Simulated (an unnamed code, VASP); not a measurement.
**BeZn4O: VASP beside the unnamed code**

```
Be Zn O
1.0
     4.20662    0.00000    0.00000
    -2.10331    3.64304    0.00000
     0.00000    0.00000    5.48375
Be Zn O
1 4 1
Cartesian
  0.0000 0.0000 0.0000
  0.0000 2.4287 0.0000
  2.1033 1.2143 0.0000
  0.0000 2.4287 2.7419
  2.1033 1.2143 2.7419
  0.0000 0.0000 2.7419
```

Alike in both runs: task relaxation of cell and atoms; functional PBE; k mesh 12 × 12 × 8; occupations gaussian, width 0.1 eV; no spin polarisation.

|  | VASP | unnamed code |
| --- | --- | --- |
| version | VASP 6.6.1 | unnamed code |
| potentials or method | VASP PAW PBE potentials, release 64 (Be, Zn, O) | scalar-relativistic, plane waves, PAW |
| plane-wave cutoff (eV) | 600 | 420 |
| valence electrons in the cell | 56 | 56 |

|  | VASP | unnamed code | unnamed code less VASP |
| --- | --- | --- | --- |
| gap on the k mesh at the Fermi level, each at its own relaxed structure (eV) | none | none | - |
| relaxed volume (Å³/atom) | 14.08 | 14.06 | -0.022 |
| relaxed length of the cell vector where the two differ most in proportion (Å) | 5.490 | 5.502 | +0.0122 |

A gap of «none» marks a metal or a gap that the smearing closes.

Time and hardware:

|  | VASP | unnamed code |
| --- | --- | --- |
| wall time | not given | 91 s |
| run on | 1 core | 1 thread |
| processor | Intel Xeon Platinum 8259CL (Skylake/Cascade Lake) | Intel Xeon at 2.7 GHz |
| launch command | `mpirun -np 1 vasp_std > vasp.out` | `dft run input.yaml --threads 1 --pin off --max-ram 2560MiB --backend cpu --events-out ev --progress --plain --runs-dir out` |

Each time is that of a single run on a shared host, so it is rough. The unnamed code's time covers its whole relaxation, of 4 steps. The unnamed code was a development build. These times show the scale of the cost.
